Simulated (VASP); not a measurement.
Mg: single point with PBE

Crystal: Mg.

```
Mg
1.0
     1.62393    0.93758    7.85089
    -1.62393    0.93758    7.85089
     0.00000   -1.87515    7.85089
Mg
3
Direct
  0.77806 0.77806 0.77806
  0.22194 0.22194 0.22194
  0.00000 0.00000 0.00000
```

| Item | Value |
| --- | --- |
| Program | VASP 6.6.1 |
| Task | single point |
| Functional | PBE |
| Potentials or basis | VASP PAW PBE potentials, release 64 (Mg) |
| Cutoff | 520 eV |
| k mesh | 10 × 10 × 10 |
| Occupations | fermi-dirac, width 0.05 eV |
| Spin | no spin polarisation |

- Pressure: -1.4 GPa
- Largest force: 0.014 eV/Å
- Band gap on the k mesh: zero (bands 3 and 4 overlap by 1.74 eV)

Forces in eV/Å, atoms in the order of the input:
```
Mg   0.000  0.000 -0.014
Mg   0.000  0.000  0.014
Mg   0.000  0.000  0.000
```

Stress tensor (GPa, compression positive):
```
-1.79  0.00  0.00
 0.00 -1.79  0.00
 0.00  0.00 -0.50
```

Levels at points of the mesh, in eV from the Fermi level:
| k point | band 1 | band 2 | band 3 | band 4 | band 5 | band 6 | band 7 |
| --- | --- | --- | --- | --- | --- | --- | --- |
| (0.00, 0.00, 0.00) | -6.81 | -4.40 | -4.38 | 2.60 | 2.60 | 10.76 | 10.76 |
| (0.50, 0.00, 0.00) | -2.10 | -2.08 | -0.84 | -0.17 | 0.88 | 1.19 | 5.52 |
| (0.50, 0.50, 0.00) | -1.92 | -1.88 | -1.34 | -0.85 | 1.78 | 2.22 | 4.13 |
| (0.50, 0.50, 0.50) | -6.21 | -6.18 | -1.63 | -1.22 | 7.54 | 7.56 | 10.62 |

Wall time 4.6 min on 1 thread of Intel Xeon 8259CL, on a shared host, peak memory 0.49 GiB.
